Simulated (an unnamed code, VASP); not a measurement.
## One calculation of Si4O7, two programs

```
Si O
1.0
     0.00000    4.15486   -2.66143
     0.00000   -4.15486   -2.66143
    -4.15486    0.00000    2.66143
Si O
4 7
Cartesian
  -2.0774 -2.0774 -1.3307
  -2.0774 2.0774 -1.3307
  -4.1549 0.0000 2.6614
  -4.1549 0.0000 0.0000
  -1.2696 2.8853 -2.6614
  -3.3470 -0.8079 -1.3307
  -3.3470 -0.8079 1.3307
  -2.8853 -2.8853 0.0000
  -2.6201 1.0044 0.0000
  -0.8079 0.8079 -3.9922
  -0.8079 0.8079 -1.3307
```

Change from the starting cell: O vacancy; atom 9 moved 0.000 of the way to it and -0.375 Å across, host rigid.

Alike in both runs: task single point; functional LDA; k mesh 6 × 6 × 6; occupations gaussian, width 0.05 eV; no spin polarisation.

|  | VASP | unnamed code |
| --- | --- | --- |
| version | VASP 6.6.1 | unnamed code |
| potentials or method | VASP PAW LDA potentials, release 64 (Si, O), cutoff 520 eV | scalar-relativistic, plane waves, PAW |
| valence electrons in the cell | 58 | 58 |

|  | VASP | unnamed code | unnamed code less VASP |
| --- | --- | --- | --- |
| gap on the k mesh at the Fermi level (eV) | 1.93 | 1.93 | +0.001 |
| least direct gap on the mesh (eV) | 2.33 | 2.34 | +0.004 |
| pressure (GPa) | -0.5 | -1.5 | -0.95 |
| traceless stress, the component that is largest in VASP (GPa) | 2.84 | 3.12 | +0.279 |
| rms of the force components (eV/Å) | 1.017 | 1.010 | -0.0070 |

LDA's correlation is that of Perdew and Zunger in VASP and of Perdew and Wang (1992) in the unnamed code. Atom by atom the forces differ by 0.022 eV/Å (rms over components).

Run times:

|  | VASP | unnamed code |
| --- | --- | --- |
| wall time | not given | 10 s |
| run on | 1 core | 4 threads |
| processor | AMD EPYC 7R13 | Arm Neoverse V1 |
| launch command | `mpirun -np 1 vasp_std > vasp.out` | `dft run input.yaml --threads 4 --pin off --max-ram 8192MiB --backend cpu --events-out ev --progress --plain --runs-dir out` |

Each time is that of a single run on a shared host, so it is rough. A time includes anything else that the run computed. The unnamed code was a development build. These times show the scale of the cost.
